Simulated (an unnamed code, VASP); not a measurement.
Ge: VASP beside the unnamed code

```
CELL_PARAMETERS angstrom
4.14900 0.00000 0.00000
-2.07450 3.59314 0.00000
0.00000 0.00000 28.00000
ATOMIC_POSITIONS crystal
Ge 0.33333 0.66667 0.51786
Ge 0.66667 0.33333 0.48214
```

Alike in both runs: task single point; functional LDA; k mesh 12 × 12 × 1; occupations gaussian, width 0.1 eV; no spin polarisation.

```csv
,VASP,unnamed code
version,VASP 6.6.1,unnamed code
potentials or method,"VASP PAW LDA potentials, release 64 (Ge_d), cutoff 520 eV","scalar-relativistic, plane waves, PAW"
valence electrons in the cell,28,28
```

```tsv
	VASP	unnamed code	unnamed code less VASP
gap on the k mesh at the Fermi level (eV)	none	none	-
rms of the force components (eV/Å)	0.983	0.987	+0.0040
work function, face that differs most (eV)	4.52	4.51	-0.009
```

LDA's correlation is that of Perdew and Zunger in VASP and of Perdew and Wang (1992) in the unnamed code. Atom by atom the forces differ by 0.004 eV/Å (rms over components). A gap of «none» marks a metal or a gap that the smearing closes.

How long it took:

- unnamed code: 6.6 s of wall time on 1 thread of an Arm Neoverse V2, started by `dft run input.yaml --threads 1 --pin off --max-ram 3072MiB --backend cpu --events-out ev --progress --plain --runs-dir out`.

Each run was timed once on a shared host, so it is rough. A run may also have computed things that aren't shown. The unnamed code was a development build. These times show the scale of the cost.
